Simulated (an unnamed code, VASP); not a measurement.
TiO2 in VASP and in the unnamed code

```
Ti O
1.0
     0.00000    4.21809    4.21809
     4.21809    0.00000    4.21809
     4.21809    4.21809    0.00000
Ti O
4 8
Direct
  0.62500 0.62500 0.62500
  0.12500 0.62500 0.62500
  0.62500 0.62500 0.12500
  0.62500 0.12500 0.62500
  0.39107 0.39107 0.39107
  0.42322 0.85893 0.85893
  0.39107 0.39107 0.82678
  0.85893 0.42322 0.85893
  0.82678 0.39107 0.39107
  0.85893 0.85893 0.85893
  0.39107 0.82678 0.39107
  0.85893 0.85893 0.42322
```

Alike in both runs: functional PBE; dispersion D3(BJ); k mesh 4 × 4 × 4; occupations gaussian, width 0.1 eV; no spin polarisation; Hubbard terms Ti d U = 4.0 eV.

The unnamed code relaxed the structure, and its values are those at the end. VASP's run is a single point on that final structure, the one shown.

```csv
,VASP,unnamed code
version,VASP 6.6.1,unnamed code
potentials or method,"VASP PAW PBE potentials, release 64 (Ti_sv, O), cutoff 520 eV","scalar-relativistic, plane waves, PAW"
valence electrons in the cell,96,96
```

VASP gave:

| Item | Value |
| --- | --- |
| gap on the k mesh at the Fermi level (eV) | 2.36 |
| least direct gap on the mesh (eV) | 2.37 |
| pressure (GPa) | 3.6 |
| rms of the force components (eV/Å) | 0.191 |

Q: Which values does the unnamed code return?

A: gap on the k mesh at the Fermi level (eV): 2.43; least direct gap on the mesh (eV): 2.44; pressure (GPa): 0.0; rms of the force components (eV/Å): 0.001.

The programs project onto different local orbitals, so the same U acts differently, and such runs can settle in different states.

How long it took:

- unnamed code: 21 s of wall time on 2 threads of an Intel Xeon Platinum 8259CL (Skylake/Cascade Lake), started by `dft run input.yaml --threads 2 --pin off --max-ram 5120MiB --backend cpu --events-out ev --progress --plain --runs-dir out`.

Each time is that of a single run on a shared host, so it is rough. The unnamed code's time covers its whole relaxation, of 5 steps. The unnamed code was a development build. These times show the scale of the cost.
